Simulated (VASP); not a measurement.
A run of VASP 6.6.1 is set up as follows.

The input INCAR:

```
PREC = Accurate
ENCUT = 500
EDIFF = 1E-6
ISMEAR = 0
SIGMA = 0.1
LREAL = False
LASPH = True
NELM = 120
ALGO = Normal
ISIF = 2
LWAVE = False
LCHARG = True
GGA = PE
LELF = True
LVHAR = True
NBANDS = 13
GGA_COMPAT = False
```

The input KPOINTS:

```
regular mesh
0
Gamma
  18 18 18
```

POSCAR

```
Mo
1.0
   -1.5802308517      1.5802308517      1.5802308517
    1.5802308517     -1.5802308517      1.5802308517
    1.5802308517      1.5802308517     -1.5802308517
Mo
1
Direct
    0.0000000000      0.0000000000      0.0000000000
```

Potentials or basis: VASP PAW PBE potentials, release 64 (Mo_sv).

The run is started by

```console
$ cat potpaw_PBE.64/Mo_sv/POTCAR > POTCAR
$ mpirun -np 1 vasp_std > vasp.out
```

Task: Predict the pressure.

Result: 0.5 GPa.

Task: Estimate the band gap on the k mesh.

Result: Zero (bands 7 and 8 overlap by 5.27 eV).

Run time: the PBE single point behind this needed 54 s (wall time) on one MPI rank of Intel Xeon 8481C. The host was shared, so the time is rough.
